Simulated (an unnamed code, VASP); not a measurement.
One calculation of GaP, two programs

Contents of INCAR:

```
SYSTEM = GaP
ALGO = Normal
EDIFF = 1E-7
EDIFFG = -0.002
ENCUT = 450
GGA = PS
GGA_COMPAT = .FALSE.
IBRION = 2
ISIF = 2
ISMEAR = 0
LASPH = .TRUE.
LCHARG = .FALSE.
LREAL = .FALSE.
LWAVE = .FALSE.
NELM = 120
NELMIN = 4
NSW = 60
PREC = Accurate
SIGMA = 0.02
```

Contents of KPOINTS:

```
k-points
0
G
  9 9 9
  0 0 0
```

The input POSCAR:

```
GaP
1.0
   -0.0226602071      2.7033627110      2.7033627110
    2.7033627110     -0.0226602071      2.7033627110
    2.7033627110      2.7033627110     -0.0226602071
Ga P
1 1
Direct
    0.0000000000      0.0000000000      0.0000000000
    0.2500000000      0.2500000000      0.2500000000
```

Input for the unnamed code:

```yaml
crystal:
  lattice:
    - [-0.0226602071, 2.7033627035, 2.7033627035]
    - [2.7033627035, -0.0226602071, 2.7033627035]
    - [2.7033627035, 2.7033627035, -0.0226602071]
  atoms:
    - { symbol: Ga, position: [0.0, 0.0, 0.0] }
    - { symbol: P, position: [0.25, 0.25, 0.25] }
basis:
  ecutwfc: 420
kpoints:
  mp_grid: { grid: [9, 9, 9] }
hamiltonian:
  xc: pbesol
  pseudopotentials: { kind: paw }
scf:
  occupations: { method: gaussian, width: 0.02 }
output:
  forces: true
  stress: true
  eigenvalues: true
  write_density: true
  write_potential: true
  elf: true
  volumetric_format: npy
relax:
  adjacent_minimum: "off"
  f_tol: 0.002
  max_steps: 40
```

Change from the starting cell: strained cell.

Alike in both runs: task relaxation of the atoms; functional PBEsol; k mesh 9 × 9 × 9; occupations gaussian, width 0.02 eV; no spin polarisation.

|  | VASP | unnamed code |
| --- | --- | --- |
| version | VASP 6.6.1 | unnamed code |
| potentials or method | VASP PAW PBE potentials, release 64 (Ga_d, P) | scalar-relativistic, plane waves, PAW |
| plane-wave cutoff (eV) | 450 | 420 |
| valence electrons in the cell | 18 | 18 |

|  | VASP | unnamed code | unnamed code less VASP |
| --- | --- | --- | --- |
| gap on the k mesh at the Fermi level, each at its own relaxed structure (eV) | 1.37 | 1.37 | -0.002 |

VASP's potentials were made for PBE, not for PBEsol. The unnamed code's warnings: stress scf threshold loose.

How long it took:

- unnamed code: 7.7 s of wall time on 4 threads of an Intel Xeon Platinum 8259CL (Skylake/Cascade Lake), started by `dft run input.yaml --threads 4 --pin off --max-ram 8192MiB --backend cpu --events-out ev --progress --plain --runs-dir out`.

Each time is that of a single run on a host shared with other jobs, which can slow it. The unnamed code's time covers its whole relaxation, of 4 steps. The unnamed code was a development build. These times show the scale of the cost.
